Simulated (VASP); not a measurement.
# KSn4S8 in VASP: single point with PBE+D3(BJ)

Aim: the single point of KSn4S8 with PBE+D3(BJ).

All numbers are computed with VASP 6.6.1; they aren't measurements. Logs are shortened: lines on timing, memory, paths and dates and some standing lists are left out, and cuts for length are marked.

### Step 1. The cell of the first run

The cell holds a slab with vacuum, 13 atoms: a = 7.400 Å, b = 7.400 Å, c = 15.900 Å, α = 90.00°, β = 90.00°, γ = 120.00°.

### Step 2. Single point, PBE+D3(BJ), collinear spin, zero start

The input, INCAR:

```
  PREC = Accurate
  ENCUT = 520
  EDIFF = 1E-6
  ISMEAR = -1
  SIGMA = 0.05
  LREAL = False
  LASPH = True
  NELM = 150
  ALGO = Normal
  ISIF = 2
  LWAVE = False
  LCHARG = False
  ISPIN = 2
  MAGMOM = 0 0 0 0 0 0 0 0 0 0 0 0 0
  LORBIT = 11
  GGA = PE
  IVDW = 12
  NBANDS = 72
  LUSENCCL = False
```

The input, KPOINTS:

```
regular mesh
0
Gamma
  2 2 1
```

The input, POSCAR:

```
KSn4S8
1.0
    7.4000000000      0.0000000000      0.0000000000
   -3.7000000000      6.4085880000      0.0000000000
    0.0000000000      0.0000000000     15.9000000000
Sn S K
4 8 1
Direct
    0.0044292931     -0.0004916840      0.1555431447
    0.0010619003      0.5020456924      0.1507893711
    0.5029661678     -0.0001449617      0.1518847170
    0.5033759191      0.4982556220      0.1559034591
    0.3376559198      0.1673780558      0.2502233962
    0.1741380774      0.3317939927      0.0631995597
    0.3331425623      0.6605083678      0.2479211950
    0.1676183750      0.8371221555      0.0602659748
    0.8415789706      0.1706230764      0.2479822642
    0.6647946718      0.3361177220      0.0606807547
    0.8311581541      0.6692027947      0.2508621384
    0.6719211213      0.8276444047      0.0629516352
    0.6101837835      0.8941267562      0.3902202516
```

Potentials or basis: VASP PAW PBE potentials, release 64 (Sn_d, S, K_sv).

Started as:

```bash
$ cat potpaw_PBE.64/Sn_d/POTCAR potpaw_PBE.64/S/POTCAR potpaw_PBE.64/K_sv/POTCAR > POTCAR
$ mpirun -np 1 vasp_std > vasp.out
```

OUTCAR:

```text
PREC = Accurate
   ENCUT = 520
   EDIFF = 1E-6
   ISMEAR = -1
   LREAL = False
   LASPH = True
   NELM = 150
   ISIF = 2
   ISPIN = 2
   LORBIT = 11
   GGA = PE
   IVDW = 12
 IVDW          = 12

 ion  position               nearest neighbor table
   1  0.004  1.000  0.156-   8 2.58   6 2.59  12 2.59   9 2.60  11 2.60   5 2.61   2 3.67   3 3.69
                             4 3.69   4 3.71   3 3.71   2 3.73
   2  0.001  0.502  0.151-   8 2.59  10 2.59   6 2.60   9 2.63   7 2.63  11 2.68   1 3.67   4 3.67
                             3 3.70   3 3.70   1 3.73   4 3.73
   3  0.503  1.000  0.152-   8 2.60  10 2.60  12 2.60   5 2.64   9 2.65   7 2.66   4 3.69   1 3.69
                             2 3.70   2 3.70   1 3.71   4 3.71
   4  0.503  0.498  0.156-  10 2.57   6 2.57  12 2.58   7 2.58  11 2.59   5 2.60   2 3.67   3 3.69
                             1 3.69   1 3.71   3 3.71   2 3.73
   5  0.338  0.167  0.250-   4 2.60   1 2.61   3 2.64
   6  0.174  0.332  0.063-   4 2.57   1 2.59   2 2.60
   7  0.333  0.661  0.248-   4 2.58   2 2.63   3 2.66  13 2.96
   8  0.168  0.837  0.060-   1 2.58   2 2.59   3 2.60
   9  0.842  0.171  0.248-   1 2.60   2 2.63   3 2.65  13 2.95
  10  0.665  0.336  0.061-   4 2.57   2 2.59   3 2.60
  11  0.831  0.669  0.251-   4 2.59   1 2.60   2 2.68
  12  0.672  0.828  0.063-   4 2.58   1 2.59   3 2.60
  13  0.610  0.894  0.390-   9 2.95   7 2.96

  LATTYP: Found a hexagonal cell.
 ALAT       =     7.4000000000
 C/A-ratio  =     2.1486486486

  Lattice vectors:

 A1 = (   7.4000000000,   0.0000000000,   0.0000000000)
 A2 = (  -3.7000000000,   6.4085880000,   0.0000000000)
 A3 = (   0.0000000000,   0.0000000000,  15.9000000000)

Analysis of symmetry for initial positions (statically):
=====================================================================
 Subroutine PRICEL returns:
 Original cell was already a primitive cell.

 Routine SETGRP: Setting up the symmetry group for a
 hexagonal supercell.

 Subroutine GETGRP returns: Found  1 space group operations
 (whereof  1 operations were pure point group operations)
 out of a pool of 24 trial point group operations.

The static configuration has the point symmetry C_1 .

Analysis of symmetry for dynamics (positions and initial velocities):
=====================================================================
 Subroutine PRICEL returns:
 Original cell was already a primitive cell.

 Routine SETGRP: Setting up the symmetry group for a
 hexagonal supercell.

 Subroutine GETGRP returns: Found  1 space group operations
 (whereof  1 operations were pure point group operations)
 out of a pool of 24 trial point group operations.

The dynamic configuration has the point symmetry C_1 .

Analysis of structural, dynamic, and magnetic symmetry:
=====================================================================
 Subroutine PRICEL returns:
 Original cell was already a primitive cell.

 Routine SETGRP: Setting up the symmetry group for a
 hexagonal supercell.

 Subroutine GETGRP returns: Found  1 space group operations
 (whereof  1 operations were pure point group operations)
 out of a pool of 24 trial point group operations.

The overall configuration has the point symmetry C_1 .

 Subroutine INISYM returns: Found  1 space group operations
 (whereof  1 operations are pure point group operations),
 and found     1 'primitive' translations

----------------------------------------------------------------------------------------

                                     Primitive cell

  volume of cell :     754.0345

  direct lattice vectors                    reciprocal lattice vectors
     7.400000000  0.000000000  0.000000000     0.135135135  0.078020307 -0.000000000
    -3.700000000  6.408588000  0.000000000     0.000000000  0.156040613  0.000000000
     0.000000000  0.000000000 15.900000000     0.000000000 -0.000000000  0.062893082

  length of vectors
     7.400000000  7.400000010 15.900000000     0.156040613  0.156040613  0.062893082

  position of ions in fractional coordinates (direct lattice)
     0.004429293  0.999508316  0.155543145
     0.001061900  0.502045692  0.150789371
     0.502966168  0.999855038  0.151884717
     0.503375919  0.498255622  0.155903459
     0.337655920  0.167378056  0.250223396
     0.174138077  0.331793993  0.063199560
     0.333142562  0.660508368  0.247921195
     0.167618375  0.837122155  0.060265975
     0.841578971  0.170623076  0.247982264
     0.664794672  0.336117722  0.060680755
     0.831158154  0.669202795  0.250862138
     0.671921121  0.827644405  0.062951635
     0.610183783  0.894126756  0.390220252

  ion indices of the primitive-cell ions
   primitive index   ion index
                 1           1
                 2           2
[... 39 lines left out ...]
            Coordinates               Weight
  0.000000  0.000000  0.000000      1.000000
  0.500000  0.000000  0.000000      1.000000
  0.000000  0.500000  0.000000      1.000000
  0.500000  0.500000  0.000000      1.000000
   k-points           NKPTS =      4   k-points in BZ     NKDIM =      4   number of bands    NBANDS=     72
   number of dos      NEDOS =    301   number of ions     NIONS =     13
   total plane-waves  NPLWV = 376320
   dimension x,y,z NGX =    56 NGY =   56 NGZ =  120
   dimension x,y,z NGXF=   112 NGYF=  112 NGZF=  240
   ions per type =               4   8   1
   NGX,Y,Z   is equivalent  to a cutoff of  12.58, 12.58, 12.55 a.u.
   NGXF,Y,Z  is equivalent  to a cutoff of  25.16, 25.16, 25.09 a.u.
 SYSTEM =  unknown system
   PREC   = accura    normal or accurate (medium, high low for compatibility)
   ISTART =      0    job   : 0-new  1-cont  2-samecut
   ICHARG =      2    charge: 1-file 2-atom 10-const
   ISPIN  =      2    spin polarized calculation?
   LNONCOLLINEAR =      F non collinear calculations
   LSORBIT =      F    spin-orbit coupling
   LASPH  =      T    aspherical Exc in radial PAW
   ENCUT  =  520.0 eV  38.22 Ry    6.18 a.u.  13.76 13.76 29.56*2*pi/ulx,y,z
   NELM   =    150;   NELMIN=  2; NELMDL= -5     # of ELM steps
   EDIFF  = 0.1E-05   stopping-criterion for ELM
   LREAL  =      F    real-space projection
   EDIFFG = 0.1E-04   stopping-criterion for IOM
   NSW    =      0    number of steps for IOM
   IBRION =     -1    ionic relax: 0-MD 1-quasi-New 2-CG
   NFREE  =      0    steps in history (QN), initial steepest desc. (CG)
   ISIF   =      2    stress and relaxation
   ISYM   =      2    0-nonsym 1-usesym 2-fastsym
   POTIM  = 0.5000    time-step for ionic-motion
   TEBEG  =    0.0;   TEEND  =   0.0 temperature during run
   PSTRESS=    0.0 pullay stress
   NELECT =     113.0000    total number of electrons
   NUPDOWN=      -1.0000    fix difference up-down
   EMIN   =  10.00;   EMAX   =-10.00  energy-range for DOS
   EFERMI =   0.00;   METHOD = LEGACY
   ISMEAR =    -1;   SIGMA  =   0.05  broadening in eV -4-tet -1-fermi 0-gaus
   EFERMI_NEDOS =   21; number of points for ismear=-14 and -15
   IALGO  =     38    algorithm
   IMIX   =      4    mixing-type and parameters
     AMIX     =   0.40;   BMIX     =  1.00
     AMIX_MAG =   1.60;   BMIX_MAG =  1.00
  volume/ion in A,a.u.               =      58.00       391.42
  Fermi-wavevector in a.u.,A,eV,Ry     =   0.869569  1.643247 10.288042  0.756150
  Thomas-Fermi vector in A             =   1.988410
   LORBIT       =     11    0 simple, 1 ext, 2 COOP (PROOUT), +10 PAW based schemes
   GGA     = PE    functional components
   LHFCALC =     F    Hartree Fock is set to
   AEXX    =    0.0000 exact exchange contribution
   IVDW    =    12    specifies the selected vdW correction
   LEPSILON=     F    determine dielectric tensor
   LRPA    =     F    only Hartree local field effects (RPA)
 spin polarized calculation
  energy-cutoff  :      520.00
  volume of cell :      754.03
 maximum number of plane-waves:     20346
 NGX is ok and might be reduce to    56
   NGX = 27   NGY = 27   NGZ = 59

 number of electron     113.0000000 magnetization       0.0000026

 number of electron     113.0000000 magnetization      -0.0000000

 Free energy of the ion-electron system (eV)
  ---------------------------------------------------
  ext. energy  EPLUGINS =         0.00000000
  ---------------------------------------------------
  free energy    TOTEN  =       -55.20926326 eV

  energy without entropy =      -55.18649048  energy(sigma->0) =      -55.19787687

 E-fermi :   0.2394     XC(G=0):  -4.4589

 val. band max:        0.1510502236   @ k =   0.0000   0.0000   0.0000
 cond. band min:       0.3234095757   @ k =   0.0000   0.0000   0.0000
 fundamental gap:      0.1723593521
 Fermi energy:         0.2393611063

 spin component 1

 k-point     1 :       0.0000    0.0000    0.0000
  band No.  band energies     occupation
      1     -31.5918      1.00000
      2     -22.0044      1.00000
      3     -22.0020      1.00000
      4     -21.9452      1.00000
      5     -21.9185      1.00000
      6     -21.9178      1.00000
[... 273 lines left out ...]
     67       4.2296      0.00000
     68       4.4942      0.00000
 Fermi energy:         0.2393611063

 spin component 2

 k-point     1 :       0.0000    0.0000    0.0000
  band No.  band energies     occupation
      1     -31.5918      1.00000
      2     -22.0044      1.00000
      3     -22.0020      1.00000
      4     -21.9452      1.00000
      5     -21.9185      1.00000
      6     -21.9178      1.00000
[... 273 lines left out ...]
     67       4.2297      0.00000
     68       4.4942      0.00000
 [bands above 68 left out]

------------------------ aborting loop because EDIFF is reached ----------------------------------------

 Edisp (eV)   -2.99938

 E8    (eV) :    -1.3211

  FORCE on cell =-STRESS in cart. coord.  units (eV):
  Direction    XX          YY          ZZ          XY          YZ          ZX
  --------------------------------------------------------------------------------------
  -------------------------------------------------------------------------------------
  Total       0.87981     1.93307    -0.54409     0.84000    -0.17672     0.28059
  in kB       1.86944     4.10739    -1.15608     1.78483    -0.37550     0.59619
  external pressure =        1.61 kB  Pullay stress =        0.00 kB

 VOLUME and BASIS-vectors are now :
 -----------------------------------------------------------------------------
  energy-cutoff  :      520.00
  volume of cell :      754.03
      direct lattice vectors                 reciprocal lattice vectors
     7.400000000  0.000000000  0.000000000     0.135135135  0.078020307 -0.000000000
    -3.700000000  6.408588000  0.000000000     0.000000000  0.156040613  0.000000000
     0.000000000  0.000000000 15.900000000     0.000000000 -0.000000000  0.062893082

 POSITION                                       TOTAL-FORCE (eV/Angst)
 -----------------------------------------------------------------------------------
     -3.66540      6.40544      2.47314        -0.005356      0.005926     -0.005130
     -1.84971      3.21740      2.39755        -0.004097      0.001434     -0.008079
      0.02249      6.40766      2.41497        -0.006984      0.003840     -0.006686
      1.88144      3.19312      2.47886        -0.008999     -0.000519     -0.004480
      1.87936      1.07266      3.97855        -0.013128      0.004033     -0.002303
      0.06098      2.12633      1.00487        -0.009317     -0.005802      0.002728
      0.02137      4.23293      3.94195        -0.015395     -0.003053     -0.006972
     -1.85698      5.36477      0.95823        -0.012245      0.006746      0.012363
      5.59638      1.09345      3.94292         0.002190      0.007214     -0.006759
      3.67584      2.15404      0.96482        -0.001007      0.003435      0.005676
      3.67452      4.28864      3.98871        -0.004096      0.011157     -0.001354
      1.90993      5.30403      1.00093         0.000396      0.013575      0.007119
      1.20709      5.73009      6.20450         0.078038     -0.047987      0.013876
 -----------------------------------------------------------------------------------
    total drift:                               -0.000002     -0.000254     -0.000926

  FREE ENERGIE OF THE ION-ELECTRON SYSTEM (eV)
  ---------------------------------------------------
  free  energy   TOTEN  =       -58.2086428727 eV

  energy  without entropy=      -58.1858700920  energy(sigma->0) =      -58.19725648

 total charge

# of ion       s       p       d       tot
------------------------------------------
    1        1.051   0.992  10.133  12.176
    2        1.111   0.944  10.113  12.168
    3        1.104   0.949  10.113  12.166
    4        1.030   1.012  10.143  12.186
    5        1.354   2.346   0.000   3.701
    6        1.360   2.339   0.000   3.699
    7        1.348   2.377   0.000   3.725
    8        1.361   2.332   0.000   3.693
    9        1.348   2.375   0.000   3.723
   10        1.361   2.335   0.000   3.695
   11        1.353   2.350   0.000   3.703
   12        1.360   2.338   0.000   3.698
   13        1.958   5.571   0.028   7.558
--------------------------------------------------
tot         17.099  28.260  40.531  85.890

 magnetization (x)

# of ion       s       p       d       tot
------------------------------------------
    1        0.000   0.000   0.000   0.000
    2       -0.000  -0.000   0.000  -0.000
    3       -0.000  -0.000   0.000  -0.000
    4       -0.000   0.000  -0.000  -0.000
    5        0.000   0.000   0.000   0.000
    6        0.000   0.000   0.000   0.000
    7       -0.000  -0.000   0.000  -0.000
    8       -0.000   0.000   0.000   0.000
    9       -0.000   0.000   0.000   0.000
   10        0.000   0.000   0.000   0.000
   11       -0.000  -0.000   0.000  -0.000
   12        0.000   0.000   0.000   0.000
   13        0.000   0.000   0.000   0.000
--------------------------------------------------
tot         -0.000   0.000   0.000   0.000
```

Run time: 2.8 min. Hardware: 1 × NVIDIA H100 80GB with 1 thread of AMD EPYC 7R13 (Zen 3), shared host; peak memory 1.9 GiB.

What came out:

```
Free energy                                           : -58.2086 eV
Largest force                                         : 0.093 eV/Å
Net moment                                            : 0.00 μB per cell
Valence electrons inside the program's atomic spheres : Sn 12.18, 12.17, 12.19 (each value once); S 3.70, 3.73, 3.69, 3.72 (each value once); K 7.56
Dispersion energy per atom                            : -0.231 eV
```

Forces in eV/Å, atoms in the order of the input:
```
Sn  -0.005  0.006 -0.005
Sn  -0.004  0.001 -0.008
Sn  -0.007  0.004 -0.007
Sn  -0.009 -0.001 -0.004
S   -0.013  0.004 -0.002
S   -0.009 -0.006  0.003
S   -0.015 -0.003 -0.007
S   -0.012  0.007  0.012
S    0.002  0.007 -0.007
S   -0.001  0.003  0.006
S   -0.004  0.011 -0.001
S    0.000  0.014  0.007
K    0.078 -0.048  0.014
```

Levels at points of the mesh, in eV from the Fermi level:
Spin up:
```
           k point  band 53  band 54  band 55  band 56  band 57  band 58  band 59  band 60
(0.00, 0.00, 0.00)    -1.81    -1.77    -1.62    -1.61    -0.23    -0.09     0.08     0.56
(0.50, 0.00, 0.00)    -2.00    -1.92    -1.60    -1.60     0.82     0.88     1.07     1.09
(0.00, 0.50, 0.00)    -2.00    -1.93    -1.62    -1.58     0.80     0.90     1.04     1.12
(0.50, 0.50, 0.00)    -2.04    -1.88    -1.62    -1.61     0.87     0.95     0.99     1.08
```
Spin down:
```
           k point  band 54  band 55  band 56  band 57  band 58  band 59
(0.00, 0.00, 0.00)    -1.77    -1.62    -1.61    -0.23    -0.09     0.08
(0.50, 0.00, 0.00)    -1.92    -1.60    -1.60     0.82     0.88     1.07
(0.00, 0.50, 0.00)    -1.93    -1.62    -1.58     0.80     0.90     1.04
(0.50, 0.50, 0.00)    -1.88    -1.62    -1.61     0.87     0.95     0.99
```

Caveat: the k points lie up to 0.49 Å⁻¹ apart; spin-orbit coupling is left out, which moves the levels of the heavy elements.
